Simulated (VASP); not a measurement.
# C in VASP: notebook

C is run at these levels: PBE; tasks: single point.

Everything below comes from runs of VASP 6.6.1. Logs are shortened: lines on timing, memory, paths and dates and some standing lists are left out, and cuts for length are marked.

### 1 The cell of the first run

The structure is cubic, space group Pm-3m (No. 221). The conventional cell has a = 1.776 Å, b = 1.776 Å, c = 1.776 Å, α = 90.00°, β = 90.00°, γ = 90.00°. C (site symmetry m-3m) has 6 C at 1.78 Å within 2.4 Å.

### 2 Single point, PBE

INCAR

```
SYSTEM = C
ALGO = Normal ; EDIFF = 1E-7
ENCUT = 520 ; GGA = PE
ISIF = 2 ; ISMEAR = -1
LASPH = .True. ; LCHARG = .False.
LREAL = .False. ; LWAVE = .False.
NBANDS = 8 ; NELM = 100
PREC = Accurate ; SIGMA = 0.03
```

KPOINTS

```
k-points
0
Gamma
  15 15 15
  0 0 0
```

POSCAR

```
C
1.0
    1.7755632054      0.0000000000      0.0000000000
    0.0000000000      1.7755632054      0.0000000000
    0.0000000000      0.0000000000      1.7755632054
C
1
Direct
    0.0000000000      0.0000000000      0.0000000000
```

Potentials or basis: VASP PAW PBE potentials, release 64 (C).

Launch:

```
> cat potpaw_PBE.64/C/POTCAR > POTCAR
> mpirun -np 1 vasp_std > vasp.out
```

OUTCAR:

```text
SYSTEM = C
   EDIFF = 1E-7
   ENCUT = 520
   GGA = PE
   ISIF = 2
   ISMEAR = -1
   LASPH = .True.
   LREAL = .False.
   NELM = 100
   PREC = Accurate

 ion  position               nearest neighbor table
   1  0.000  0.000  0.000-

  LATTYP: Found a simple cubic cell.
 ALAT       =     1.7755632054

  Lattice vectors:

 A1 = (   1.7755632054,   0.0000000000,   0.0000000000)
 A2 = (   0.0000000000,   1.7755632054,   0.0000000000)
 A3 = (   0.0000000000,   0.0000000000,   1.7755632054)

Analysis of symmetry for initial positions (statically):
=====================================================================
 Subroutine PRICEL returns:
 Original cell was already a primitive cell.

 Routine SETGRP: Setting up the symmetry group for a
 simple cubic supercell.

 Subroutine GETGRP returns: Found 48 space group operations
 (whereof 48 operations were pure point group operations)
 out of a pool of 48 trial point group operations.

The static configuration has the point symmetry O_h .

Analysis of symmetry for dynamics (positions and initial velocities):
=====================================================================
 Subroutine PRICEL returns:
 Original cell was already a primitive cell.

 Routine SETGRP: Setting up the symmetry group for a
 simple cubic supercell.

 Subroutine GETGRP returns: Found 48 space group operations
 (whereof 48 operations were pure point group operations)
 out of a pool of 48 trial point group operations.

The dynamic configuration has the point symmetry O_h .

 Subroutine INISYM returns: Found 48 space group operations
 (whereof 48 operations are pure point group operations),
 and found     1 'primitive' translations

----------------------------------------------------------------------------------------

                                     Primitive cell

  volume of cell :       5.5977

  direct lattice vectors                    reciprocal lattice vectors
     1.775563205  0.000000000  0.000000000     0.563201578  0.000000000  0.000000000
     0.000000000  1.775563205  0.000000000     0.000000000  0.563201578  0.000000000
     0.000000000  0.000000000  1.775563205     0.000000000  0.000000000  0.563201578

  length of vectors
     1.775563205  1.775563205  1.775563205     0.563201578  0.563201578  0.563201578

  position of ions in fractional coordinates (direct lattice)
     0.000000000  0.000000000  0.000000000

  ion indices of the primitive-cell ions
   primitive index   ion index
                 1           1

----------------------------------------------------------------------------------------

 KPOINTS: k-points

Automatic generation of k-mesh.
 Grid dimensions read from file:
 generate k-points for:   15   15   15

 Generating k-lattice:

  Cartesian coordinates                     Fractional coordinates (reciprocal lattice)
     0.037546772  0.000000000  0.000000000     0.066666667  0.000000000  0.000000000
     0.000000000  0.037546772  0.000000000     0.000000000  0.066666667  0.000000000
     0.000000000  0.000000000  0.037546772     0.000000000  0.000000000  0.066666667

  Length of vectors
     0.037546772  0.037546772  0.037546772

  Shift w.r.t. Gamma in fractional coordinates (k-lattice)
     0.000000000  0.000000000  0.000000000

 Subroutine IBZKPT returns following result:
 ===========================================

 Found    120 irreducible k-points:

 Following reciprocal coordinates:
            Coordinates               Weight
  0.000000  0.000000  0.000000      1.000000
  0.066667  0.000000  0.000000      6.000000
  0.133333  0.000000  0.000000      6.000000
  0.200000  0.000000  0.000000      6.000000
  0.266667  0.000000  0.000000      6.000000
  0.333333  0.000000  0.000000      6.000000
[... 16 lines left out ...]
  0.266667  0.200000  0.000000     24.000000
  0.333333  0.200000  0.000000     24.000000
 [... further k-points ...]
   k-points           NKPTS =    120   k-points in BZ     NKDIM =    120   number of bands    NBANDS=      8
   number of dos      NEDOS =    301   number of ions     NIONS =      1
   total plane-waves  NPLWV =   2744
   dimension x,y,z NGX =    14 NGY =   14 NGZ =   14
   dimension x,y,z NGXF=    28 NGYF=   28 NGZF=   28
   ions per type =               1
   NGX,Y,Z   is equivalent  to a cutoff of  13.11, 13.11, 13.11 a.u.
   NGXF,Y,Z  is equivalent  to a cutoff of  26.22, 26.22, 26.22 a.u.
 SYSTEM =  C
   PREC   = accura    normal or accurate (medium, high low for compatibility)
   ISTART =      0    job   : 0-new  1-cont  2-samecut
   ICHARG =      2    charge: 1-file 2-atom 10-const
   ISPIN  =      1    spin polarized calculation?
   LNONCOLLINEAR =      F non collinear calculations
   LSORBIT =      F    spin-orbit coupling
   LASPH  =      T    aspherical Exc in radial PAW
   ENCUT  =  520.0 eV  38.22 Ry    6.18 a.u.   3.30  3.30  3.30*2*pi/ulx,y,z
   NELM   =    100;   NELMIN=  2; NELMDL= -5     # of ELM steps
   EDIFF  = 0.1E-06   stopping-criterion for ELM
   LREAL  =      F    real-space projection
   EDIFFG = 0.1E-05   stopping-criterion for IOM
   NSW    =      0    number of steps for IOM
   IBRION =     -1    ionic relax: 0-MD 1-quasi-New 2-CG
   NFREE  =      0    steps in history (QN), initial steepest desc. (CG)
   ISIF   =      2    stress and relaxation
   ISYM   =      2    0-nonsym 1-usesym 2-fastsym
   POTIM  = 0.5000    time-step for ionic-motion
   TEBEG  =    0.0;   TEEND  =   0.0 temperature during run
   PSTRESS=    0.0 pullay stress
   NELECT =       4.0000    total number of electrons
   NUPDOWN=      -1.0000    fix difference up-down
   EMIN   =  10.00;   EMAX   =-10.00  energy-range for DOS
   EFERMI =   0.00;   METHOD = LEGACY
   ISMEAR =    -1;   SIGMA  =   0.03  broadening in eV -4-tet -1-fermi 0-gaus
   EFERMI_NEDOS =   21; number of points for ismear=-14 and -15
   IALGO  =     38    algorithm
   IMIX   =      4    mixing-type and parameters
     AMIX     =   0.40;   BMIX     =  1.00
     AMIX_MAG =   1.60;   BMIX_MAG =  1.00
  volume/ion in A,a.u.               =       5.60        37.78
  Fermi-wavevector in a.u.,A,eV,Ry     =   1.463610  2.765822 29.145776  2.142154
  Thomas-Fermi vector in A             =   2.579684
   LORBIT       =      0    0 simple, 1 ext, 2 COOP (PROOUT), +10 PAW based schemes
   GGA     = PE    functional components
   LHFCALC =     F    Hartree Fock is set to
   AEXX    =    0.0000 exact exchange contribution
   IVDW    =     0    specifies the selected vdW correction
   LEPSILON=     F    determine dielectric tensor
   LRPA    =     F    only Hartree local field effects (RPA)
 non-spin polarized calculation
  energy-cutoff  :      520.00
  volume of cell :        5.60
 maximum number of plane-waves:       159
 NGX is ok and might be reduce to    14
   NGX =  7   NGY =  7   NGZ =  7

 number of electron       4.0000000 magnetization

 Free energy of the ion-electron system (eV)
  ---------------------------------------------------
  ext. energy  EPLUGINS =         0.00000000
  ---------------------------------------------------
  free energy    TOTEN  =        -6.46588245 eV

  energy without entropy =       -6.46448050  energy(sigma->0) =       -6.46518148

 E-fermi :  10.6593     XC(G=0): -13.8107

 val. band max:       10.6395154750   @ k =   0.2667   0.2667   0.2000
 cond. band min:      10.6763747447   @ k =   0.4667   0.4000   0.2000
 fundamental gap:      0.0368592697
 Fermi energy:        10.6592749301

 k-point     1 :       0.0000    0.0000    0.0000
  band No.  band energies     occupation
      1     -11.2637      2.00000
      2      20.1027      0.00000
      3      20.1027      0.00000
      4      20.1027      0.00000
      5      36.2703      0.00000
      6      36.2703      0.00000
      7      41.8111      0.00000
      8      66.6896      0.00000

 k-point     2 :       0.0667    0.0000    0.0000
  band No.  band energies     occupation
      1     -11.0900      2.00000
      2      18.8474      0.00000
      3      20.2170      0.00000
      4      20.2170      0.00000
      5      36.4655      0.00000
      6      37.6258      0.00000
      7      41.8099      0.00000
      8      65.5891      0.00000

 k-point     3 :       0.1333    0.0000    0.0000
  band No.  band energies     occupation
      1     -10.5685      2.00000
      2      15.9561      0.00000
      3      20.5552      0.00000
      4      20.5552      0.00000
      5      37.0478      0.00000
      6      40.4117      0.00000
      7      42.1523      0.00000
      8      62.8593      0.00000

 k-point     4 :       0.2000    0.0000    0.0000
  band No.  band energies     occupation
      1      -9.7009      2.00000
      2      12.5163      0.00000
      3      21.0819      0.00000
      4      21.0819      0.00000
      5      38.0049      0.00000
      6      41.0994      0.00000
      7      45.0659      0.00000
      8      59.5041      0.00000

 k-point     5 :       0.2667    0.0000    0.0000
  band No.  band energies     occupation
      1      -8.4896      2.00000
      2       9.0221      2.00000
      3      21.7355      0.00000
      4      21.7355      0.00000
      5      39.3083      0.00000
      6      40.9408      0.00000
      7      48.4075      0.00000
      8      56.2473      0.00000
[... 177 lines left out ...]
 k-point    22 :       0.2000    0.2000    0.0000
  band No.  band energies     occupation
      1      -8.1541      2.00000
      2      12.1712      0.00000
      3      15.7421      0.00000
      4      22.0255      0.00000
      5      38.6419      0.00000
      6      42.6617      0.00000
      7      48.3976      0.00000
      8      55.2862      0.00000

 k-point    23 :       0.2667    0.2000    0.0000
  band No.  band energies     occupation
      1      -6.9580      2.00000
      2       9.7733      2.00000
      3      15.7038      0.00000
      4      22.6500      0.00000
      5      36.5641      0.00000
      6      43.9501      0.00000
      7      50.6790      0.00000
      8      54.2868      0.00000

 k-point    24 :       0.3333    0.2000    0.0000
  band No.  band energies     occupation
      1      -5.4297      2.00000
      2       6.7765      2.00000
      3      16.4881      0.00000
      4      23.2991      0.00000
      5      34.3620      0.00000
      6      45.2560      0.00000
      7      52.2572      0.00000
      8      53.1091      0.00000

 [... further k-points ...]
[... 5 lines left out ...]
  --------------------------------------------------------------------------------------
  -------------------------------------------------------------------------------------
  Total        0.0038596      0.0038596      0.0038596      0.0000000      0.0000000     -0.0000000
  in kB        1.1047037      1.1047037      1.1047037      0.0000000      0.0000000     -0.0000000
  external PRESSURE =       1.1047037 kB  Pullay stress =       0.0000000 kB

 VOLUME and BASIS-vectors are now :
 -----------------------------------------------------------------------------
  energy-cutoff  :      520.00
  volume of cell :        5.60
      direct lattice vectors                 reciprocal lattice vectors
     1.775563205  0.000000000  0.000000000     0.563201578  0.000000000  0.000000000
     0.000000000  1.775563205  0.000000000     0.000000000  0.563201578  0.000000000
     0.000000000  0.000000000  1.775563205     0.000000000  0.000000000  0.563201578

 POSITION                                       TOTAL-FORCE (eV/Angst)
 -----------------------------------------------------------------------------------
      0.00000      0.00000      0.00000         0.000000      0.000000      0.000000
 -----------------------------------------------------------------------------------
    total drift:                               -0.000000     -0.000000     -0.000000

  FREE ENERGIE OF THE ION-ELECTRON SYSTEM (eV)
  ---------------------------------------------------
  free  energy   TOTEN  =        -6.4658824513 eV

  energy  without entropy=       -6.4644805026  energy(sigma->0) =       -6.46518148
```

Run time: 2.9 s. Hardware: 1 thread of Intel Xeon 8259CL, shared host; peak memory 0.1 GiB.

What came out:

```yaml
Free_energy: -6.4659 eV
Pressure: 0.1 GPa
Band_gap_on_the_k_mesh: zero (band 2 reaches 20.10 eV, above the bottom of band 3 at 8.59 eV)
```

### 3 Single point, PBE

INCAR

```
PREC = Accurate ; ENCUT = 520
EDIFF = 1E-6 ; ISMEAR = -1
SIGMA = 0.03 ; LREAL = F
LASPH = T ; NELM = 100
ALGO = Normal ; ISIF = 2
LWAVE = F ; LCHARG = T
GGA = PE ; LELF = T
LVHAR = T ; NBANDS = 8
```

KPOINTS

```
Automatic mesh
0
Gamma
  15 15 15
```

POSCAR is that of step 2.

Potentials or basis: VASP PAW PBE potentials, release 64 (C).

Launch:

```
> cat potpaw_PBE.64/C/POTCAR > POTCAR
> mpirun -np 1 vasp_std > vasp.out
```

OUTCAR:

```text
PREC = Accurate
   ENCUT = 520
   EDIFF = 1E-6
   ISMEAR = -1
   LREAL = F
   LASPH = T
   NELM = 100
   ISIF = 2
   GGA = PE

 ion  position               nearest neighbor table
   1  0.000  0.000  0.000-

  LATTYP: Found a simple cubic cell.
 ALAT       =     1.7755632054

  Lattice vectors:

 A1 = (   1.7755632054,   0.0000000000,   0.0000000000)
 A2 = (   0.0000000000,   1.7755632054,   0.0000000000)
 A3 = (   0.0000000000,   0.0000000000,   1.7755632054)

Analysis of symmetry for initial positions (statically):
=====================================================================
 Subroutine PRICEL returns:
 Original cell was already a primitive cell.

 Routine SETGRP: Setting up the symmetry group for a
 simple cubic supercell.

 Subroutine GETGRP returns: Found 48 space group operations
 (whereof 48 operations were pure point group operations)
 out of a pool of 48 trial point group operations.

The static configuration has the point symmetry O_h .

Analysis of symmetry for dynamics (positions and initial velocities):
=====================================================================
 Subroutine PRICEL returns:
[... 152 lines left out ...]

  energy without entropy =       -6.46448049  energy(sigma->0) =       -6.46518148

 E-fermi :  10.6591     XC(G=0): -13.8109

 val. band max:       10.6393883753   @ k =   0.2667   0.2667   0.2000
 cond. band min:      10.6762334080   @ k =   0.4667   0.4000   0.2000
 fundamental gap:      0.0368450327
 Fermi energy:        10.6591361267

 k-point     1 :       0.0000    0.0000    0.0000
  band No.  band energies     occupation
      1     -11.2638      2.00000
      2      20.1026      0.00000
      3      20.1026      0.00000
      4      20.1026      0.00000
      5      36.2702      0.00000
      6      36.2702      0.00000
      7      41.8106      0.00000
      8      66.6895      0.00000
[... 243 lines left out ...]
 k-point    24 :       0.3333    0.2000    0.0000
  band No.  band energies     occupation
      1      -5.4298      2.00000
      2       6.7764      2.00000
      3      16.4879      0.00000
      4      23.2989      0.00000
      5      34.3617      0.00000
      6      45.2559      0.00000
      7      52.2571      0.00000
      8      53.1089      0.00000

 [... further k-points ...]
[... 5 lines left out ...]
  --------------------------------------------------------------------------------------
  -------------------------------------------------------------------------------------
  Total        0.0041572      0.0041572      0.0041572      0.0000000     -0.0000000      0.0000000
  in kB        1.1898837      1.1898837      1.1898837      0.0000000     -0.0000000      0.0000000
  external PRESSURE =       1.1898837 kB  Pullay stress =       0.0000000 kB

 VOLUME and BASIS-vectors are now :
 -----------------------------------------------------------------------------
  energy-cutoff  :      520.00
  volume of cell :        5.60
      direct lattice vectors                 reciprocal lattice vectors
     1.775563205  0.000000000  0.000000000     0.563201578  0.000000000  0.000000000
     0.000000000  1.775563205  0.000000000     0.000000000  0.563201578  0.000000000
     0.000000000  0.000000000  1.775563205     0.000000000  0.000000000  0.563201578

 POSITION                                       TOTAL-FORCE (eV/Angst)
 -----------------------------------------------------------------------------------
      0.00000      0.00000      0.00000         0.000000      0.000000      0.000000
 -----------------------------------------------------------------------------------
    total drift:                               -0.000000     -0.000000     -0.000000

  FREE ENERGIE OF THE ION-ELECTRON SYSTEM (eV)
  ---------------------------------------------------
  free  energy   TOTEN  =        -6.4658824697 eV

  energy  without entropy=       -6.4644804909  energy(sigma->0) =       -6.46518148
```

It took 3.8 s on 1 thread of Intel Xeon 8259CL, shared host; peak memory 0.11 GiB.

What came out:

* Free energy: -6.4659 eV
* Pressure: 0.1 GPa
* Band gap on the k mesh: zero (band 2 reaches 20.10 eV, above the bottom of band 3 at 8.59 eV)

Levels at points of the mesh, in eV from the Fermi level:
```tsv
k point	band 1	band 2	band 3	band 4	band 5	band 6
(0.00, 0.00, 0.00)	-21.92	9.44	9.44	9.44	25.61	25.61
```

[end of part 1 of 2]
